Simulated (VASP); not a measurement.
# SrO: single point with r2SCAN

SrO:

```
CELL_PARAMETERS angstrom
-0.11629 2.56680 2.56680
2.56680 -0.11629 2.56680
2.56680 2.56680 -0.11629
ATOMIC_POSITIONS crystal
Sr 0.00000 0.00000 0.00000
O 0.50000 0.50000 0.50000
```

This cell differs from its parent crystal: epitaxial 111 strain +4.0%.

* Program: VASP 6.6.1
* Task: single point
* Functional: r2SCAN
* Potentials or basis: VASP PAW PBE potentials, release 64 (Sr_sv, O)
* Cutoff: 520 eV
* k mesh: 8 × 8 × 8
* Occupations: gaussian, width 0.01 eV
* Spin: non-collinear spin, zero start, spin-orbit coupling
* Starting moments: [[0.0, 0.0, 0.0], [0.0, 0.0, 0.0]] μB
* Dipole correction: no
* Further INCAR settings: ALGO = Normal; EDIFF = 1e-06; NBANDS = 28

```yaml
Pressure: -4.0 GPa
Net_moment: 0.00 μB per cell
Valence_electrons_inside_the_program's_atomic_spheres: Sr 8.13; O 4.98
```

Stress tensor (GPa, compression positive):
```
-3.97  2.19  2.19
 2.19 -3.97  2.19
 2.19  2.19 -3.97
```

Moments on the atoms (μB; x, y, z):
```
Sr  0.00 0.00 0.00
O   0.00 0.00 0.00
```

Wall time 6.3 min on 1 thread of Intel(R) Xeon(R) 6975P-C (Granite Rapids), on a shared host, peak memory 0.35 GiB.

Caveat: the cell differs from its parent crystal (epitaxial 111 strain +4.0%); the cell stands under tension; the PAW data sets were made with another functional, which shifts forces and pressure a little.
